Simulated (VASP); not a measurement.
The system is Mg3BiSb.

```
Mg Sb Bi
1.0
     4.61611    0.00000    0.00000
    -2.30806    3.99767    0.00000
     0.00000    0.00000    7.32205
Mg Sb Bi
3 1 1
Cartesian
  0.0000 0.0000 0.0365
  0.0000 2.6651 2.6679
  2.3081 1.3326 4.5916
  2.3081 1.3326 1.6699
  0.0000 2.6651 5.6782
```

Base run:

```yaml
Program: VASP 6.6.1
Functional: PBE
Potentials_or_basis: VASP PAW PBE potentials, release 64 (Mg, Sb, Bi_d)
Cutoff: 520 eV
k_mesh: 6 × 6 × 4
Occupations: fermi-dirac, width 0.02 eV
Spin: no spin polarisation
```

Its results: band gap on the k mesh 0.20 eV (least direct gap 0.44 eV); pressure 0.9 GPa; largest force 0.179 eV/Å.

**Question.** The run is repeated on the same cell with these changes: functional from PBE to r2SCAN. What comes out?

**Answer.** Band gap on the k mesh 0.54 eV (least direct gap 1.01 eV); pressure -0.1 GPa; largest force 0.016 eV/Å.

Caveats: spin-orbit coupling is left out, which moves the levels of the heavy elements; the PAW data sets were made with another functional, which shifts forces and pressure a little (at least some runs).

A k mesh can miss the band edges.

Wall-clock times with 5 atoms in the input: PBE single point, 51 s; r2SCAN single point, 7.1 min. They ran on one MPI rank of virtual AMD Turin. Launch command: `mpirun -np 1 vasp_std > vasp.out`. Each time covers all that its run computed. The hosts were shared with other jobs.
